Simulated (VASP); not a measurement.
Write the native input for VASP 6.6.1 that does the following.

```
Task                   : single point
Functional             : r2SCAN
Potentials or basis    : VASP PAW PBE potentials, release 64 (Fe, S)
Cutoff                 : 660 eV
k mesh                 : 6 × 4 × 6
Occupations            : gaussian, width 0.01 eV
Spin                   : no spin polarisation
Dipole correction      : no
Further INCAR settings : ALGO = Normal; EDIFF = 1e-06; NBANDS = 29
```

FeS2:

```
CELL_PARAMETERS angstrom
4.51771 0.00000 0.00000
0.00000 5.50648 0.00000
0.00000 0.00000 3.44551
ATOMIC_POSITIONS crystal
Fe 0.50000 0.50000 0.50000
Fe 0.00000 0.00000 0.00000
S 0.29905 0.87784 0.50000
S 0.70095 0.12216 0.50000
S 0.20095 0.37784 0.00000
S 0.79905 0.62216 0.00000
```

One way to write it, as run:

POSCAR

```
FeS2
1.0
    4.5177100523      0.0000000000      0.0000000000
    0.0000000000      5.5064798386      0.0000000000
    0.0000000000      0.0000000000      3.4455132111
Fe S
2 4
Direct
    0.5000000000      0.5000000000      0.5000000000
    0.0000000000      0.0000000000      0.0000000000
    0.2990463072      0.8778422783      0.5000000000
    0.7009536928      0.1221577217      0.5000000000
    0.2009536928      0.3778422783      0.0000000000
    0.7990463072      0.6221577217      0.0000000000
```

INCAR.step1

```
SYSTEM = FeS2
PREC = Accurate ; ENCUT = 660
ISMEAR = 0 ; SIGMA = 0.01
LREAL = .FALSE. ; LASPH = .TRUE.
NELM = 120 ; NBANDS = 29
GGA = PE ; ALGO = Normal
EDIFF = 1E-5 ; LWAVE = .TRUE.
LCHARG = .FALSE. ; GGA_COMPAT = .FALSE.
```

INCAR.step2

```
SYSTEM = FeS2
PREC = Accurate ; ENCUT = 660
EDIFF = 1E-6 ; ISMEAR = 0
SIGMA = 0.01 ; LREAL = .FALSE.
LASPH = .TRUE. ; NELM = 120
ALGO = Normal ; ISIF = 2
LWAVE = .FALSE. ; LCHARG = .FALSE.
METAGGA = R2SCAN ; LMIXTAU = .TRUE.
NBANDS = 29 ; ISTART = 1
GGA_COMPAT = .FALSE.
```

KPOINTS

```
Automatic mesh
0
G
  6 4 6
  0 0 0
```

Potentials or basis: VASP PAW PBE potentials, release 64 (Fe, S).

Command:

```sh
$ cat potpaw_PBE.64/Fe/POTCAR potpaw_PBE.64/S/POTCAR > POTCAR
$ cp INCAR.step1 INCAR
$ mpirun -np 1 vasp_std > vasp.out
$ cp INCAR.step2 INCAR
$ mpirun -np 1 vasp_std > vasp.out
```

It gave:

```json
{"Pressure": "-8.0 GPa", "Largest force": "0.095 eV/Å", "Band gap on the k mesh": "1.29 eV (least direct gap 1.57 eV)"}
```

Caveat: the cell stands under tension; the PAW data sets were made with another functional, which shifts forces and pressure a little.

Run time: 15 min on 1 thread of Oxide Virtual Turin-like Processor, on a shared host, peak memory 0.3 GiB.
